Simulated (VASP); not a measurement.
# Cr2Si6Mo (Fmmm) in VASP: single point with PBE

Aim: the single point of Cr2Si6Mo with PBE.

Everything below comes from runs of VASP 6.6.1. Logs are shortened: lines on timing, memory, paths and dates and some standing lists are left out, and cuts for length are marked.

## Step 1: The cell of the first run

The structure is orthorhombic, space group Fmmm (No. 69). Conventional cell: a = 4.436 Å, b = 7.665 Å, c = 13.280 Å, α = 90.00°, β = 90.00°, γ = 90.00°. Within 3.3 Å of Cr (site symmetry mm2) lie 10 Si at 2.51 to 2.58 Å and 2 Cr at 3.12 Å and 2 Mo at 3.14 Å. Within 3.3 Å of Si (site symmetry m) lie 4 Cr at 2.51 to 2.58 Å and 9 Si at 2.51 to 3.16 Å and 1 Mo at 2.58 Å. Si (site symmetry m2m) has 9 Si at 2.50 to 3.16 Å and 3 Mo at 2.55 to 2.58 Å and 2 Cr at 2.55 Å within 3.3 Å. Mo (site symmetry mmm) has 10 Si at 2.55 to 2.58 Å and 4 Cr at 3.14 Å within 3.4 Å.

## Step 2: Single point, PBE

POSCAR

```
Cr2Si6Mo
1.0
    0.0000000000      3.8326261781      6.6401570743
    2.2177997777      0.0000000000      6.6401570743
    2.2177997777      3.8326261781      0.0000000000
Cr Si Mo
2 6 1
Direct
    0.6674176764      0.6674176764      0.3325823236
    0.3325823236      0.3325823236      0.6674176764
    0.3332845762      0.0054939624      0.9945060376
    0.6633828298      0.3366171702      0.6633828298
    0.9945060376      0.6667154238      0.3332845762
    0.0054939624      0.3332845762      0.6667154238
    0.3366171702      0.6633828298      0.3366171702
    0.6667154238      0.9945060376      0.0054939624
    0.0000000000      0.0000000000      0.0000000000
```

INCAR.step1

```
ALGO = Fast
EDIFF = 1E-6
ENCUT = 520
GGA = PE
ISIF = 2
ISMEAR = 0
LASPH = T
LCHARG = T
LMAXMIX = 4
LREAL = F
LWAVE = F
NBANDS = 41
NELM = 100
PREC = Accurate
SIGMA = 0.1
```

KPOINTS.step1

```
k-points
0
Gamma
  10 10 10
```

INCAR.step2

```
ALGO = Fast
EDIFF = 1E-6
ENCUT = 520
GGA = PE
ICHARG = 11
ISIF = 2
ISMEAR = -5
LASPH = T
LCHARG = F
LMAXMIX = 4
LORBIT = 11
LREAL = F
LWAVE = F
NBANDS = 41
NEDOS = 2001
NELM = 100
PREC = Accurate
SIGMA = 0.1
```

KPOINTS.step2

```
k-points
0
Gamma
  15 15 15
```

Potentials or basis: VASP PAW PBE potentials, release 64 (Cr_pv, Si, Mo_sv).

Command:

```bash
cat potpaw_PBE.64/Cr_pv/POTCAR potpaw_PBE.64/Si/POTCAR potpaw_PBE.64/Mo_sv/POTCAR > POTCAR
cp INCAR.step1 INCAR
cp KPOINTS.step1 KPOINTS
mpirun -np 1 vasp_std > vasp.out
cp INCAR.step2 INCAR
cp KPOINTS.step2 KPOINTS
mpirun -np 1 vasp_std > vasp.out
```

OUTCAR:

```text
EDIFF = 1E-6
   ENCUT = 520
   GGA = PE
   ICHARG = 11
   ISIF = 2
   ISMEAR = -5
   LASPH = T
   LORBIT = 11
   LREAL = F
   NELM = 100
   PREC = Accurate

 ion  position               nearest neighbor table
   1  0.667  0.667  0.333-   5 2.51   8 2.51   3 2.55   3 2.55   6 2.55   6 2.55   7 2.55   4 2.55
                             3 2.58   6 2.58   2 3.12   2 3.12   9 3.14   9 3.14
   2  0.333  0.333  0.667-   3 2.51   6 2.51   5 2.55   5 2.55   8 2.55   8 2.55   4 2.55   7 2.55
                             5 2.58   8 2.58   1 3.12   1 3.12   9 3.14   9 3.14
   3  0.333  0.005  0.995-   2 2.51   6 2.51   8 2.52   1 2.55   1 2.55   1 2.58   9 2.58   6 2.58
                             6 2.58   7 2.61   5 3.08   5 3.08
   4  0.663  0.337  0.663-   7 2.50   9 2.55   9 2.55   2 2.55   1 2.55   9 2.58   7 2.58   7 2.58
                             8 2.61   6 2.61
   5  0.995  0.667  0.333-   1 2.51   8 2.51   6 2.52   2 2.55   2 2.55   2 2.58   9 2.58   8 2.58
                             8 2.58   7 2.61   3 3.08   3 3.08
   6  0.005  0.333  0.667-   2 2.51   3 2.51   5 2.52   1 2.55   1 2.55   1 2.58   9 2.58   3 2.58
                             3 2.58   4 2.61   8 3.08   8 3.08
   7  0.337  0.663  0.337-   4 2.50   9 2.55   9 2.55   2 2.55   1 2.55   9 2.58   4 2.58   4 2.58
                             5 2.61   3 2.61
   8  0.667  0.995  0.005-   1 2.51   5 2.51   3 2.52   2 2.55   2 2.55   2 2.58   9 2.58   5 2.58
                             5 2.58   4 2.61   6 3.08   6 3.08
   9  0.000  0.000  0.000-   4 2.55   4 2.55   7 2.55   7 2.55   6 2.58   8 2.58   3 2.58   5 2.58
                             7 2.58   4 2.58   1 3.14   2 3.14   1 3.14   2 3.14

  LATTYP: Found a face centered orthorhombic cell.
 ALAT       =     4.4355995554
 B/A-ratio  =     1.7281209136
 C/A-ratio  =     2.9940291009

  Lattice vectors:

 A1 = (   0.0000000000,   3.8326261781,   6.6401570743)
 A2 = (   2.2177997777,   0.0000000000,   6.6401570743)
 A3 = (   2.2177997777,   3.8326261781,   0.0000000000)

Analysis of symmetry for initial positions (statically):
=====================================================================
 Subroutine PRICEL returns:
 Original cell was already a primitive cell.

 Routine SETGRP: Setting up the symmetry group for a
 face centered orthorhombic supercell.

 Subroutine GETGRP returns: Found  8 space group operations
 (whereof  8 operations were pure point group operations)
 out of a pool of  8 trial point group operations.

The static configuration has the point symmetry D_2h.

Analysis of symmetry for dynamics (positions and initial velocities):
=====================================================================
 Subroutine PRICEL returns:
 Original cell was already a primitive cell.

 Routine SETGRP: Setting up the symmetry group for a
 face centered orthorhombic supercell.

 Subroutine GETGRP returns: Found  8 space group operations
 (whereof  8 operations were pure point group operations)
 out of a pool of  8 trial point group operations.

The dynamic configuration has the point symmetry D_2h.

 Subroutine INISYM returns: Found  8 space group operations
 (whereof  8 operations are pure point group operations),
 and found     1 'primitive' translations

----------------------------------------------------------------------------------------

                                     Primitive cell

  volume of cell :     112.8826

  direct lattice vectors                    reciprocal lattice vectors
     0.000000000  3.832626178  6.640157074    -0.225448665  0.130458849  0.075299424
     2.217799778  0.000000000  6.640157074     0.225448665 -0.130458849  0.075299424
     2.217799778  3.832626178  0.000000000     0.225448665  0.130458849 -0.075299424

  length of vectors
     7.666857857  7.000737234  4.428053667     0.271139476  0.271139476  0.271139476

  position of ions in fractional coordinates (direct lattice)
     0.667417676  0.667417676  0.332582324
     0.332582324  0.332582324  0.667417676
     0.333284576  0.005493962  0.994506038
     0.663382830  0.336617170  0.663382830
     0.994506038  0.666715424  0.333284576
     0.005493962  0.333284576  0.666715424
     0.336617170  0.663382830  0.336617170
     0.666715424  0.994506038  0.005493962
     0.000000000  0.000000000  0.000000000

  ion indices of the primitive-cell ions
   primitive index   ion index
                 1           1
                 2           2
[... 33 lines left out ...]

 Found    512 irreducible k-points:

 Following reciprocal coordinates:
            Coordinates               Weight
  0.000000  0.000000  0.000000      1.000000
  0.066667  0.000000  0.000000      8.000000
  0.133333  0.000000 -0.000000      8.000000
  0.200000  0.000000 -0.000000      8.000000
  0.266667  0.000000 -0.000000      8.000000
  0.333333  0.000000  0.000000      8.000000
[... 16 lines left out ...]
  0.133333  0.133333  0.000000      2.000000
  0.200000  0.133333  0.000000      8.000000
 [... further k-points ...]
   k-points           NKPTS =    512   k-points in BZ     NKDIM =    512   number of bands    NBANDS=     41
   number of dos      NEDOS =   2001   number of ions     NIONS =      9
   total plane-waves  NPLWV = 116640
   dimension x,y,z NGX =    60 NGY =   54 NGZ =   36
   dimension x,y,z NGXF=   120 NGYF=  108 NGZF=   72
   ions per type =               2   6   1
   NGX,Y,Z   is equivalent  to a cutoff of  13.01, 12.82, 13.52 a.u.
   NGXF,Y,Z  is equivalent  to a cutoff of  26.02, 25.65, 27.03 a.u.
 SYSTEM =  unknown system
   PREC   = accura    normal or accurate (medium, high low for compatibility)
   ISTART =      0    job   : 0-new  1-cont  2-samecut
   ICHARG =     11    charge: 1-file 2-atom 10-const
   ISPIN  =      1    spin polarized calculation?
   LNONCOLLINEAR =      F non collinear calculations
   LSORBIT =      F    spin-orbit coupling
   LASPH  =      T    aspherical Exc in radial PAW
   ENCUT  =  520.0 eV  38.22 Ry    6.18 a.u.  14.26 13.02  8.23*2*pi/ulx,y,z
   NELM   =    100;   NELMIN=  2; NELMDL=  0     # of ELM steps
   EDIFF  = 0.1E-05   stopping-criterion for ELM
   LREAL  =      F    real-space projection
   EDIFFG = 0.1E-04   stopping-criterion for IOM
   NSW    =      0    number of steps for IOM
   IBRION =     -1    ionic relax: 0-MD 1-quasi-New 2-CG
   NFREE  =      0    steps in history (QN), initial steepest desc. (CG)
   ISIF   =      2    stress and relaxation
   ISYM   =      2    0-nonsym 1-usesym 2-fastsym
   POTIM  = 0.5000    time-step for ionic-motion
   TEBEG  =    0.0;   TEEND  =   0.0 temperature during run
   PSTRESS=    0.0 pullay stress
   NELECT =      62.0000    total number of electrons
   NUPDOWN=      -1.0000    fix difference up-down
   EMIN   =  10.00;   EMAX   =-10.00  energy-range for DOS
   EFERMI =   0.00;   METHOD = LEGACY
   ISMEAR =    -5;   SIGMA  =   0.10  broadening in eV -4-tet -1-fermi 0-gaus
   EFERMI_NEDOS =   21; number of points for ismear=-14 and -15
   IALGO  =     68    algorithm
   IMIX   =      4    mixing-type and parameters
     AMIX     =   0.40;   BMIX     =  1.00
     AMIX_MAG =   1.60;   BMIX_MAG =  1.00
  volume/ion in A,a.u.               =      12.54        84.64
  Fermi-wavevector in a.u.,A,eV,Ry     =   1.340694  2.533544 24.455935  1.797461
  Thomas-Fermi vector in A             =   2.468987
   LORBIT       =     11    0 simple, 1 ext, 2 COOP (PROOUT), +10 PAW based schemes
   GGA     = PE    functional components
   LHFCALC =     F    Hartree Fock is set to
   AEXX    =    0.0000 exact exchange contribution
   IVDW    =     0    specifies the selected vdW correction
   LEPSILON=     F    determine dielectric tensor
   LRPA    =     F    only Hartree local field effects (RPA)
 non-spin polarized calculation
 RMM-DIIS sequential band-by-band and
 Fermi weights with tetrahedron method with Bloechl corrections
  energy-cutoff  :      520.00
  volume of cell :      112.88
 maximum number of plane-waves:      3064
 NGX is ok and might be reduce to    60

 number of electron      61.9999999 magnetization

 Free energy of the ion-electron system (eV)
  ---------------------------------------------------
  ext. energy  EPLUGINS =         0.00000000
  ---------------------------------------------------
  free energy    TOTEN  =       -66.00370562 eV

  energy without entropy =      -66.00370562  energy(sigma->0) =      -66.00370562

 E-fermi :  11.8460     XC(G=0): -12.4035

 val. band max:       11.8672802115   @ k =   0.3333   0.1333   0.2000
 cond. band min:      11.8242047961   @ k =   0.4667  -0.1333   0.3333
 fundamental gap:     -0.0430754154
 Fermi energy:        11.8460190946

 k-point     1 :       0.0000    0.0000    0.0000
  band No.  band energies     occupation
      1     -48.7350      2.00000
      2     -31.0660      2.00000
      3     -31.0641      2.00000
      4     -31.0346      2.00000
      5     -31.0324      2.00000
      6     -30.9474      2.00000
[... 1045 lines left out ...]
     40      14.7562      0.00000
     41      15.2859      0.00000

 [... further k-points ...]

------------------------ aborting loop because EDIFF is reached ----------------------------------------

  FORCE on cell =-STRESS in cart. coord.  units (eV):
  Direction    XX          YY          ZZ          XY          YZ          ZX
  --------------------------------------------------------------------------------------
  -------------------------------------------------------------------------------------
  Total        0.0066132      0.0456588     -0.0025300      0.0000000      0.0000000      0.0000000
  in kB        0.0938631      0.6480488     -0.0359088      0.0000000      0.0000000      0.0000000
  external PRESSURE =       0.2353344 kB  Pullay stress =       0.0000000 kB

 VOLUME and BASIS-vectors are now :
 -----------------------------------------------------------------------------
  energy-cutoff  :      520.00
  volume of cell :      112.88
      direct lattice vectors                 reciprocal lattice vectors
     0.000000000  3.832626178  6.640157074    -0.225448665  0.130458849  0.075299424
     2.217799778  0.000000000  6.640157074     0.225448665 -0.130458849  0.075299424
     2.217799778  3.832626178  0.000000000     0.225448665  0.130458849 -0.075299424

 POSITION                                       TOTAL-FORCE (eV/Angst)
 -----------------------------------------------------------------------------------
      2.21780      3.83263      8.86352        -0.000000      0.000000      0.004978
      2.21780      3.83263      4.41680        -0.000000      0.000000     -0.004978
      2.21780      5.08893      2.24954        -0.000000     -0.013575      0.009639
      2.21780      5.08500      6.64016        -0.000000     -0.017918      0.000000
      2.21780      5.08893     11.03077        -0.000000     -0.013575     -0.009639
      2.21780      2.57633      2.24954        -0.000000      0.013575      0.009639
      2.21780      2.58026      6.64016        -0.000000      0.017918      0.000000
      2.21780      2.57633     11.03077        -0.000000      0.013575     -0.009639
      0.00000      0.00000      0.00000         0.000000      0.000000      0.000000
 -----------------------------------------------------------------------------------
    total drift:                                0.000000      0.000000     -0.000000

  FREE ENERGIE OF THE ION-ELECTRON SYSTEM (eV)
  ---------------------------------------------------
  free  energy   TOTEN  =       -66.0037056220 eV

  energy  without entropy=      -66.0037056220  energy(sigma->0) =      -66.00370562

 total charge

# of ion       s       p       d       tot
------------------------------------------
    1        0.296   6.330   4.388  11.014
    2        0.296   6.330   4.388  11.014
    3        0.743   0.877   0.000   1.620
    4        0.744   0.891   0.000   1.635
    5        0.743   0.877   0.000   1.620
    6        0.743   0.877   0.000   1.620
    7        0.744   0.891   0.000   1.635
    8        0.743   0.877   0.000   1.620
    9        2.303   6.225   4.267  12.795
--------------------------------------------------
tot          7.353  24.176  13.043  44.571
```

Wall time 2.3 h (1 thread of Oxide Virtual Turin-like, shared host); peak memory 1.8 GiB.

Results:

```
Valence electrons inside the program's atomic spheres : Cr 11.01; Si 1.62, 1.64 (each value once); Mo 12.79
```

Caveat: the run has no spin polarisation. Spin polarisation is off, so any magnetic state and its effect on volume and gap are missing.
